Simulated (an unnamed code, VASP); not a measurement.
## CuTe8Pb7: VASP beside the unnamed code

Contents of INCAR:

```
SYSTEM = CuTe8Pb7
ALGO = Normal ; EDIFF = 1E-7
ENCUT = 520 ; GGA = PS
ISIF = 2 ; ISMEAR = 0
ISPIN = 2 ; LASPH = .TRUE.
LCHARG = .FALSE. ; LMAXMIX = 4
LORBIT = 11 ; LREAL = Auto
LWAVE = .FALSE. ; MAGMOM = 0 0 0 0 0 0 0 0 1 0 0 0 0 0 0 0
NBANDS = 96 ; NELM = 150
PREC = Accurate ; SIGMA = 0.05
```

KPOINTS

```
k-points
0
G
  3 3 3
  0 0 0
```

POSCAR

```
CuTe8Pb7
1.0
    0.0000000000      6.4541000000      6.4541000000
    6.4541000000      0.0000000000      6.4541000000
    6.4541000000      6.4541000000      0.0000000000
Te Cu Pb
8 1 7
Direct
    0.2500000000      0.2500000000      0.2500000000
    0.2365929683      0.2365929683      0.7634070317
    0.2365929683      0.7634070317      0.2365929683
    0.2365929683      0.7634070317      0.7634070317
    0.7634070317      0.2365929683      0.2365929683
    0.7634070317      0.2365929683      0.7634070317
    0.7634070317      0.7634070317      0.2365929683
    0.7500000000      0.7500000000      0.7500000000
    0.0000000000      0.0000000000      1.0000000000
    0.0000000000      0.0000000000      0.5000000000
    0.0000000000      0.5000000000      0.0000000000
    0.0000000000      0.5000000000      0.5000000000
    0.5000000000      0.0000000000      0.0000000000
    0.5000000000      0.0000000000      0.5000000000
    0.5000000000      0.5000000000      0.0000000000
    0.5000000000      0.5000000000      0.5000000000
```

Input for the unnamed code:

```yaml
crystal:
  lattice:
    - [0.0, 6.4541, 6.4541]
    - [6.4541, 0.0, 6.4541]
    - [6.4541, 6.4541, 0.0]
  atoms:
    - { symbol: Te, position: [0.25, 0.25, 0.25] }
    - { symbol: Te, position: [0.2365929683, 0.2365929683, 0.7634070317] }
    - { symbol: Te, position: [0.2365929683, 0.7634070317, 0.2365929683] }
    - { symbol: Te, position: [0.2365929683, 0.7634070317, 0.7634070317] }
    - { symbol: Te, position: [0.7634070317, 0.2365929683, 0.2365929683] }
    - { symbol: Te, position: [0.7634070317, 0.2365929683, 0.7634070317] }
    - { symbol: Te, position: [0.7634070317, 0.7634070317, 0.2365929683] }
    - { symbol: Te, position: [0.75, 0.75, 0.75] }
    - { symbol: Cu, position: [0.0, 0.0, 1.0], spin: 1.0 }
    - { symbol: Pb, position: [0.0, 0.0, 0.5] }
    - { symbol: Pb, position: [0.0, 0.5, 0.0] }
    - { symbol: Pb, position: [0.0, 0.5, 0.5] }
    - { symbol: Pb, position: [0.5, 0.0, 0.0] }
    - { symbol: Pb, position: [0.5, 0.0, 0.5] }
    - { symbol: Pb, position: [0.5, 0.5, 0.0] }
    - { symbol: Pb, position: [0.5, 0.5, 0.5] }
basis:
  ecutwfc: 420
  ecutrho_ratio: 4
kpoints:
  mp_grid: { grid: [3, 3, 3] }
hamiltonian:
  xc: pbesol
scf:
  occupations: { method: gaussian, width: 0.05 }
output:
  forces: true
  stress: true
  eigenvalues: true
  populations: true
  hubbard: { sites: [{ site: 8, l: d }] }
magnetization:
  spin_polarized: true
```

Alike in both runs: task single point; functional PBEsol; k mesh 3 × 3 × 3; occupations gaussian, width 0.05 eV; collinear spin.

```csv
,VASP,unnamed code
version,VASP 6.6.1,unnamed code
potentials or method,"VASP PAW PBE potentials, release 64 (Te, Cu, Pb_d)","scalar-relativistic, plane waves, PAW"
plane-wave cutoff (eV),520,420
valence electrons in the cell,157,245
```

```tsv
	VASP	unnamed code	unnamed code less VASP
gap on the k mesh at the Fermi level (eV)	none	none	-
pressure (GPa)	-2.6	-2.6	+0.01
rms of the force components (eV/Å)	0.039	0.036	-0.0022
net moment per atom (μB)	0.00	0.00	0.000
```

VASP's potentials were made for PBE, not for PBEsol. Atom by atom the forces differ by 0.002 eV/Å (rms over components). A gap of «none» marks a metal or a gap that the smearing closes. The functional is the same, so the differences come from potentials, cutoffs and numerics. VASP's potentials hold 157 valence electrons a cell and the unnamed code's 245, so a difference there can come from the potentials and not from the codes. The unnamed code's warnings: seeded moment not kept.

Spin-orbit coupling is off throughout.

Cost of the runs:

|  | VASP | unnamed code |
| --- | --- | --- |
| wall time | not given | 18 s |
| run on | 1 core | 8 threads |
| processor | Intel Xeon 6975P-C (Granite Rapids) | Intel Xeon at 2.7 GHz |
| launch command | `mpirun -np 1 vasp_std > vasp.out` | `dft run input.yaml --threads 8 --pin off --max-ram 14336MiB --backend cpu --events-out ev --progress --plain --runs-dir out` |

Each time is that of a single run on a shared host, so it is rough. A run may also have computed things that aren't shown. The unnamed code was a development build.
